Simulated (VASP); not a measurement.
# KCl (I4/mmm) in VASP: a series of runs

The runs below take KCl through single point, with r2SCAN.

All numbers are computed with VASP 6.6.1; they aren't measurements. Logs are shortened: lines on timing, memory, paths and dates and some standing lists are left out, and cuts for length are marked.

## 1. The cell of the first run

It takes space group I4/mmm (No. 139, tetragonal). Conventional cell: a = 4.106 Å, b = 4.106 Å, c = 6.312 Å, α = 90.00°, β = 90.00°, γ = 90.00°. K (site symmetry 4/mmm) has 6 Cl at 2.90 to 3.16 Å within 3.8 Å. Cl (site symmetry 4/mmm) has 6 K at 2.90 to 3.16 Å within 3.8 Å.

## 2. Single point, r2SCAN (strain -0.080 along x and y, +0.000 along z)

POSCAR reads:

```
KCl
1.0
    0.0000000000      2.9036120000      3.1561000000
    2.9036120000      0.0000000000      3.1561000000
    2.9036120000      2.9036120000      0.0000000000
K Cl
1 1
Direct
    0.0000000000      0.0000000000      0.0000000000
    0.5000000000      0.5000000000      0.5000000000
```

INCAR.step1 reads:

```
SYSTEM = KCl
  PREC = Accurate
  ENCUT = 550
  ISMEAR = 0
  SIGMA = 0.05
  LREAL = .False.
  LASPH = .True.
  NELM = 120
  NBANDS = 15
  GGA = PE
  ALGO = Normal
  EDIFF = 1E-5
  LWAVE = .True.
  LCHARG = .False.
  GGA_COMPAT = .False.
```

INCAR.step2 reads:

```
SYSTEM = KCl
  PREC = Accurate
  ENCUT = 550
  EDIFF = 1E-6
  ISMEAR = 0
  SIGMA = 0.05
  LREAL = .False.
  LASPH = .True.
  NELM = 120
  ALGO = Normal
  ISIF = 2
  LWAVE = .False.
  LCHARG = .False.
  METAGGA = R2SCAN
  LMIXTAU = .True.
  NBANDS = 15
  ISTART = 1
  GGA_COMPAT = .False.
```

KPOINTS reads:

```
Automatic mesh
0
Gamma
  6 6 6
  0 0 0
```

Potentials or basis: VASP PAW PBE potentials, release 64 (K_sv, Cl).

Launch:

```console
$ cat potpaw_PBE.64/K_sv/POTCAR potpaw_PBE.64/Cl/POTCAR > POTCAR
$ cp INCAR.step1 INCAR
$ mpirun -np 1 vasp_std > vasp.out
$ cp INCAR.step2 INCAR
$ mpirun -np 1 vasp_std > vasp.out
```

OUTCAR:

```text
SYSTEM = KCl
   PREC = Accurate
   ENCUT = 550
   EDIFF = 1E-6
   ISMEAR = 0
   LREAL = .False.
   LASPH = .True.
   NELM = 120
   ISIF = 2
   METAGGA = R2SCAN
   ISTART = 1

 ion  position               nearest neighbor table
   1  0.000  0.000  0.000-   2 2.90   2 2.90   2 2.90   2 2.90   2 3.16   2 3.16
   2  0.500  0.500  0.500-   1 2.90   1 2.90   1 2.90   1 2.90   1 3.16   1 3.16

  LATTYP: Found a body centered tetragonal cell.
 ALAT       =     4.1063274703
 C/A-ratio  =     1.5371886548

  Lattice vectors:

 A1 = (  -2.9036120000,   0.0000000000,   3.1561000000)
 A2 = (   2.9036120000,   0.0000000000,   3.1561000000)
 A3 = (   0.0000000000,   2.9036120000,  -3.1561000000)

Analysis of symmetry for initial positions (statically):
=====================================================================
 Subroutine PRICEL returns:
 Original cell was already a primitive cell.

 Routine SETGRP: Setting up the symmetry group for a
 body centered tetragonal supercell.

 Subroutine GETGRP returns: Found 16 space group operations
 (whereof 16 operations were pure point group operations)
 out of a pool of 16 trial point group operations.

The static configuration has the point symmetry D_4h.

Analysis of symmetry for dynamics (positions and initial velocities):
=====================================================================
 Subroutine PRICEL returns:
 Original cell was already a primitive cell.

 Routine SETGRP: Setting up the symmetry group for a
 body centered tetragonal supercell.

 Subroutine GETGRP returns: Found 16 space group operations
 (whereof 16 operations were pure point group operations)
 out of a pool of 16 trial point group operations.

The dynamic configuration has the point symmetry D_4h.

 Subroutine INISYM returns: Found 16 space group operations
 (whereof 16 operations are pure point group operations),
 and found     1 'primitive' translations

----------------------------------------------------------------------------------------

                                     Primitive cell

  volume of cell :      53.2179

  direct lattice vectors                    reciprocal lattice vectors
     0.000000000  2.903612000  3.156100000    -0.172199316  0.172199316  0.158423371
     2.903612000  0.000000000  3.156100000     0.172199316 -0.172199316  0.158423371
     2.903612000  2.903612000  0.000000000     0.172199316  0.172199316 -0.158423371

  length of vectors
     4.288581334  4.288581334  4.106327470     0.290522242  0.290522242  0.290522242

  position of ions in fractional coordinates (direct lattice)
     0.000000000  0.000000000  0.000000000
     0.500000000  0.500000000  0.500000000

  ion indices of the primitive-cell ions
   primitive index   ion index
                 1           1
                 2           2

----------------------------------------------------------------------------------------

 KPOINTS: Automatic mesh

Automatic generation of k-mesh.
 Grid dimensions read from file:
 generate k-points for:    6    6    6

 Generating k-lattice:

  Cartesian coordinates                     Fractional coordinates (reciprocal lattice)
    -0.028699886  0.028699886  0.026403895     0.166666667  0.000000000  0.000000000
     0.028699886 -0.028699886  0.026403895     0.000000000  0.166666667  0.000000000
     0.028699886  0.028699886 -0.026403895    -0.000000000 -0.000000000  0.166666667

  Length of vectors
     0.048420374  0.048420374  0.048420374

  Shift w.r.t. Gamma in fractional coordinates (k-lattice)
     0.000000000  0.000000000  0.000000000

 Subroutine IBZKPT returns following result:
 ===========================================

 Found     30 irreducible k-points:

 Following reciprocal coordinates:
            Coordinates               Weight
  0.000000  0.000000  0.000000      1.000000
  0.166667  0.000000  0.000000      8.000000
  0.333333  0.000000  0.000000      8.000000
  0.500000 -0.000000  0.000000      4.000000
  0.166667  0.166667  0.000000      2.000000
  0.333333  0.166667  0.000000      8.000000
[... 16 lines left out ...]
  0.333333  0.000000  0.333333      4.000000
  0.500000 -0.000000  0.333333     16.000000
 [... further k-points ...]
   k-points           NKPTS =     30   k-points in BZ     NKDIM =     30   number of bands    NBANDS=     15
   number of dos      NEDOS =    301   number of ions     NIONS =      2
   total plane-waves  NPLWV =  41472
   dimension x,y,z NGX =    36 NGY =   36 NGZ =   32
   dimension x,y,z NGXF=    72 NGYF=   72 NGZF=   64
   ions per type =               1   1
   NGX,Y,Z   is equivalent  to a cutoff of  13.96, 13.96, 12.96 a.u.
   NGXF,Y,Z  is equivalent  to a cutoff of  27.91, 27.91, 25.91 a.u.
 SYSTEM =  KCl
   PREC   = accura    normal or accurate (medium, high low for compatibility)
   ISTART =      1    job   : 0-new  1-cont  2-samecut
   ICHARG =      0    charge: 1-file 2-atom 10-const
   ISPIN  =      1    spin polarized calculation?
   LNONCOLLINEAR =      F non collinear calculations
   LSORBIT =      F    spin-orbit coupling
   LASPH  =      T    aspherical Exc in radial PAW
   ENCUT  =  550.0 eV  40.42 Ry    6.36 a.u.   8.20  8.20  7.85*2*pi/ulx,y,z
   NELM   =    120;   NELMIN=  2; NELMDL=  0     # of ELM steps
   EDIFF  = 0.1E-05   stopping-criterion for ELM
   LREAL  =      F    real-space projection
   EDIFFG = 0.1E-04   stopping-criterion for IOM
   NSW    =      0    number of steps for IOM
   IBRION =     -1    ionic relax: 0-MD 1-quasi-New 2-CG
   NFREE  =      0    steps in history (QN), initial steepest desc. (CG)
   ISIF   =      2    stress and relaxation
   ISYM   =      2    0-nonsym 1-usesym 2-fastsym
   POTIM  = 0.5000    time-step for ionic-motion
   TEBEG  =    0.0;   TEEND  =   0.0 temperature during run
   PSTRESS=    0.0 pullay stress
   NELECT =      16.0000    total number of electrons
   NUPDOWN=      -1.0000    fix difference up-down
   EMIN   =  10.00;   EMAX   =-10.00  energy-range for DOS
   EFERMI =   0.00;   METHOD = LEGACY
   ISMEAR =     0;   SIGMA  =   0.05  broadening in eV -4-tet -1-fermi 0-gaus
   EFERMI_NEDOS =   21; number of points for ismear=-14 and -15
   IALGO  =     38    algorithm
   IMIX   =      4    mixing-type and parameters
     AMIX     =   0.40;   BMIX     =  1.00
     AMIX_MAG =   1.60;   BMIX_MAG =  1.00
  volume/ion in A,a.u.               =      26.61       179.57
  Fermi-wavevector in a.u.,A,eV,Ry     =   1.096719  2.072499 16.364998  1.202793
  Thomas-Fermi vector in A             =   2.233066
   LORBIT       =      0    0 simple, 1 ext, 2 COOP (PROOUT), +10 PAW based schemes
   METAGGA = R2SCAN    functional components
   LHFCALC =     F    Hartree Fock is set to
   AEXX    =    0.0000 exact exchange contribution
   IVDW    =     0    specifies the selected vdW correction
   LEPSILON=     F    determine dielectric tensor
   LRPA    =     F    only Hartree local field effects (RPA)
 non-spin polarized calculation
 Gauss-broadening in eV      SIGMA  =   0.05
  energy-cutoff  :      550.00
  volume of cell :       53.22
 maximum number of plane-waves:      1572
 NGX is ok and might be reduce to    36
   NGX = 17   NGY = 17   NGZ = 15

 number of electron      16.0000001 magnetization

 Free energy of the ion-electron system (eV)
  ---------------------------------------------------
  ext. energy  EPLUGINS =         0.00000000
  ---------------------------------------------------
  free energy    TOTEN  =       -16.33371730 eV

  energy without entropy =      -16.33371730  energy(sigma->0) =      -16.33371730

 E-fermi :  -1.2858     XC(G=0):  -8.6689

 val. band max:       -1.5002334294   @ k =   0.0000   0.0000   0.0000
 cond. band min:       4.8234629205   @ k =   0.0000   0.0000   0.0000
 fundamental gap:      6.3236963499
 Fermi energy:        -1.2858136634

 k-point     1 :       0.0000    0.0000    0.0000
  band No.  band energies     occupation
      1     -29.4600      2.00000
      2     -14.4401      2.00000
      3     -12.1640      2.00000
      4     -12.1640      2.00000
      5     -12.1536      2.00000
      6      -1.6358      2.00000
      7      -1.5002      2.00000
      8      -1.5002      2.00000
      9       4.8235      0.00000
     10       7.1047      0.00000
     11       7.7205      0.00000
     12       7.7205      0.00000
     13       8.5201      0.00000
     14       8.8485      0.00000
     15      12.4396      0.00000

 k-point     2 :       0.1667    0.0000    0.0000
  band No.  band energies     occupation
      1     -29.4538      2.00000
      2     -14.5193      2.00000
      3     -12.1642      2.00000
      4     -12.1603      2.00000
      5     -12.0560      2.00000
      6      -1.9507      2.00000
      7      -1.7118      2.00000
      8      -1.6413      2.00000
      9       5.5308      0.00000
     10       7.2746      0.00000
     11       7.8128      0.00000
     12       8.1170      0.00000
     13       9.0172      0.00000
     14       9.3827      0.00000
     15      13.6213      0.00000

 k-point     3 :       0.3333    0.0000    0.0000
  band No.  band energies     occupation
      1     -29.4415      2.00000
      2     -14.6615      2.00000
      3     -12.1829      2.00000
      4     -12.1528      2.00000
      5     -11.8557      2.00000
      6      -2.6204      2.00000
      7      -1.9453      2.00000
      8      -1.9045      2.00000
      9       6.6506      0.00000
     10       7.7075      0.00000
     11       8.9508      0.00000
     12       9.2137      0.00000
     13      10.2277      0.00000
     14      10.7289      0.00000
     15      12.8817      0.00000
[... 343 lines left out ...]
 k-point    23 :       0.3333    0.0000    0.3333
  band No.  band energies     occupation
      1     -29.4337      2.00000
      2     -14.4801      2.00000
      3     -12.2742      2.00000
      4     -12.2139      2.00000
      5     -12.1128      2.00000
      6      -2.4363      2.00000
      7      -1.8458      2.00000
      8      -1.7554      2.00000
      9       5.6656      0.00000
     10       7.1433      0.00000
     11       9.5838      0.00000
     12      10.4987      0.00000
     13      10.7147      0.00000
     14      11.1182      0.00000
     15      12.3153      0.00000

 k-point    24 :       0.5000   -0.0000    0.3333
  band No.  band energies     occupation
      1     -29.4280      2.00000
      2     -14.4215      2.00000
      3     -12.3373      2.00000
      4     -12.2401      2.00000
      5     -12.1676      2.00000
      6      -2.3102      2.00000
      7      -2.0032      2.00000
      8      -1.8888      2.00000
      9       5.7964      0.00000
     10       8.2342      0.00000
     11       9.7816      0.00000
     12      10.3000      0.00000
     13      10.8253      0.00000
     14      11.1521      0.00000
     15      12.0586      0.00000

 [... further k-points ...]

------------------------ aborting loop because EDIFF is reached ----------------------------------------

  FORCE on cell =-STRESS in cart. coord.  units (eV):
  Direction    XX          YY          ZZ          XY          YZ          ZX
  --------------------------------------------------------------------------------------
  -------------------------------------------------------------------------------------
  Total        2.4223579      2.4223579      0.2771436      0.0000000     -0.0000000      0.0000000
  in kB       72.9274414     72.9274414      8.3436781      0.0000000     -0.0000000      0.0000000
  external PRESSURE =      51.3995203 kB  Pullay stress =       0.0000000 kB

 VOLUME and BASIS-vectors are now :
 -----------------------------------------------------------------------------
  energy-cutoff  :      550.00
  volume of cell :       53.22
      direct lattice vectors                 reciprocal lattice vectors
     0.000000000  2.903612000  3.156100000    -0.172199316  0.172199316  0.158423371
     2.903612000  0.000000000  3.156100000     0.172199316 -0.172199316  0.158423371
     2.903612000  2.903612000  0.000000000     0.172199316  0.172199316 -0.158423371

 POSITION                                       TOTAL-FORCE (eV/Angst)
 -----------------------------------------------------------------------------------
      0.00000      0.00000      0.00000        -0.000000      0.000000      0.000000
      2.90361      2.90361      3.15610         0.000000     -0.000000     -0.000000
 -----------------------------------------------------------------------------------
    total drift:                                0.000000      0.000000      0.000000

  FREE ENERGIE OF THE ION-ELECTRON SYSTEM (eV)
  ---------------------------------------------------
  free  energy   TOTEN  =       -16.3337173047 eV

  energy  without entropy=      -16.3337173047  energy(sigma->0) =      -16.33371730
```

It took 82 s on 1 thread of Intel Xeon Platinum 8488C (Sapphire Rapids), shared host; peak memory 0.21 GiB.

Results:

* Free energy: -16.3337 eV
* Pressure: 5.1 GPa
* Band gap on the k mesh: 6.32 eV

Stress tensor (GPa, compression positive):
```
7.29 0.00 0.00
0.00 7.29 0.00
0.00 0.00 0.83
```

Caveat: the cell differs from its parent crystal (strain -0.080 along x and y, +0.000 along z); the stress differs along the axes, from 1 to 7 GPa; the PAW data sets were made with another functional, which shifts forces and pressure a little. A k mesh can miss the band edges.

## 3. Single point, r2SCAN (strain -0.040 along x and y, -0.080 along z)

POSCAR reads:

```
KCl
1.0
    0.0000000000      3.0298560000      2.9036120000
    3.0298560000      0.0000000000      2.9036120000
    3.0298560000      3.0298560000      0.0000000000
K Cl
1 1
Direct
    0.0000000000      0.0000000000      0.0000000000
    0.5000000000      0.5000000000      0.5000000000
```

INCAR.step1 reads:

```
PREC = Accurate
ENCUT = 550
ISMEAR = 0
SIGMA = 0.05
LREAL = F
LASPH = T
NELM = 120
NBANDS = 15
GGA = PE
ALGO = Normal
EDIFF = 1E-5
LWAVE = T
LCHARG = F
GGA_COMPAT = F
```

INCAR.step2 reads:

```
PREC = Accurate
ENCUT = 550
EDIFF = 1E-6
ISMEAR = 0
SIGMA = 0.05
LREAL = F
LASPH = T
NELM = 120
ALGO = Normal
ISIF = 2
LWAVE = F
LCHARG = T
METAGGA = R2SCAN
LMIXTAU = T
LELF = T
LVHAR = T
NBANDS = 15
ISTART = 1
GGA_COMPAT = F
```

KPOINTS reads:

```
Automatic mesh
0
Gamma
  6 6 6
```

Potentials or basis: VASP PAW PBE potentials, release 64 (K_sv, Cl).

Launch:

```console
$ cat potpaw_PBE.64/K_sv/POTCAR potpaw_PBE.64/Cl/POTCAR > POTCAR
$ cp INCAR.step1 INCAR
$ mpirun -np 1 vasp_std > vasp.out
$ cp INCAR.step2 INCAR
$ mpirun -np 1 vasp_std > vasp.out
```

Run time: 83 s. Hardware: 1 thread of Intel Xeon Platinum 8488C (Sapphire Rapids), shared host; peak memory 0.2 GiB.

Results (log left out):

```
Free energy            : -16.3800 eV
Pressure               : 4.6 GPa
Band gap on the k mesh : 6.37 eV
```

Stress tensor (GPa, compression positive):
```
3.29 0.00 0.00
0.00 3.29 0.00
0.00 0.00 7.24
```

Levels at points of the mesh, in eV from the valence-band top:
| k point | band 5 | band 6 | band 7 | band 8 | band 9 | band 10 | band 11 | band 12 |
| --- | --- | --- | --- | --- | --- | --- | --- | --- |
| (0.00, 0.00, 0.00) | -10.67 | -0.08 | -0.08 | 0.00 | 6.37 | 8.89 | 8.89 | 9.21 |
| (0.50, 0.00, 0.00) | -10.31 | -1.41 | -0.54 | -0.53 | 8.52 | 9.78 | 11.75 | 11.78 |
| (0.50, 0.50, 0.00) | -10.78 | -0.72 | -0.36 | -0.36 | 6.72 | 9.94 | 11.40 | 11.78 |
| (0.50, 0.00, 0.50) | -10.75 | -0.86 | -0.31 | -0.25 | 6.81 | 9.89 | 11.30 | 11.56 |

Caveat: the cell differs from its parent crystal (strain -0.040 along x and y, -0.080 along z); the cell stands under pressure; the PAW data sets were made with another functional, which shifts forces and pressure a little.

## 4. Single point, r2SCAN (strain -0.080 along x and y, +0.040 along z)

POSCAR reads:

```
KCl
1.0
    0.0000000000      2.9036120000      3.2823440000
    2.9036120000      0.0000000000      3.2823440000
    2.9036120000      2.9036120000      0.0000000000
K Cl
1 1
Direct
    0.0000000000      0.0000000000      0.0000000000
    0.5000000000      0.5000000000      0.5000000000
```

INCAR.step1 is that of step 3.

INCAR.step2: that of step 3 with these lines changed.

```diff
@@ -11,7 +11,5 @@
 LWAVE = F
-LCHARG = T
+LCHARG = F
 METAGGA = R2SCAN
 LMIXTAU = T
-LELF = T
-LVHAR = T
 NBANDS = 15
```

KPOINTS is that of step 3.

Launch:

```console
$ cat potpaw_PBE.64/K_sv/POTCAR potpaw_PBE.64/Cl/POTCAR > POTCAR
$ cp INCAR.step1 INCAR
$ mpirun -np 1 vasp_std > vasp.out
$ cp INCAR.step2 INCAR
$ mpirun -np 1 vasp_std > vasp.out
```

It took 1.7 min on 1 thread of Intel Xeon Platinum 8488C (Sapphire Rapids), shared host; peak memory 0.21 GiB.

It converged, with:

```yaml
Free_energy: -16.3334 eV
Pressure: 4.3 GPa
Band_gap_on_the_k_mesh: 6.09 eV
```

Stress tensor (GPa, compression positive):
```
 6.80  0.00  0.00
 0.00  6.80  0.00
 0.00  0.00 -0.81
```

Levels at points of the mesh, in eV from the valence-band top:
| k point | band 5 | band 6 | band 7 | band 8 | band 9 | band 10 | band 11 | band 12 |
| --- | --- | --- | --- | --- | --- | --- | --- | --- |
| (0.00, 0.00, 0.00) | -10.74 | -0.17 | 0.00 | 0.00 | 6.09 | 8.45 | 9.32 | 9.32 |
| (0.50, 0.00, 0.00) | -10.33 | -1.36 | -0.54 | -0.51 | 8.36 | 9.56 | 11.67 | 11.74 |
| (0.50, 0.50, 0.00) | -10.80 | -0.97 | -0.17 | -0.17 | 6.96 | 9.81 | 10.86 | 11.07 |
| (0.50, 0.00, 0.50) | -10.80 | -0.69 | -0.39 | -0.32 | 6.79 | 9.65 | 11.52 | 11.53 |

Caveat: the cell differs from its parent crystal (strain -0.080 along x and y, +0.040 along z); the stress differs along the axes, from -1 to 7 GPa; the PAW data sets were made with another functional, which shifts forces and pressure a little.

## 5. Summary

```csv
cell,gap on the mesh (eV),pressure (GPa)
"a = 4.289, b = 4.289, c = 4.106 Å, angles 61.4, 61.4, 57.2°, 2 atoms",6.32,5.1
"a = 4.197, b = 4.197, c = 4.285 Å, angles 59.3, 59.3, 61.4°, 2 atoms",6.37,4.6
"a = 4.382, b = 4.382, c = 4.106 Å, angles 62.1, 62.1, 55.9°, 2 atoms",6.09,4.3
```

Alike in all rows: task single point; level r2SCAN; potentials or basis VASP PAW PBE potentials, release 64 (K_sv, Cl); no spin polarisation; k mesh 6 × 6 × 6; cutoff (eV) 550; smearing gaussian 0.05 eV.

Caveats: the PAW data sets were made with another functional, which shifts forces and pressure a little; the stress differs along the axes, from 1 to 7 GPa (at least some runs); the cell stands under pressure (at least some runs); the stress differs along the axes, from -1 to 7 GPa (at least some runs).

Absolute energies hang on the potentials; compare differences alone.
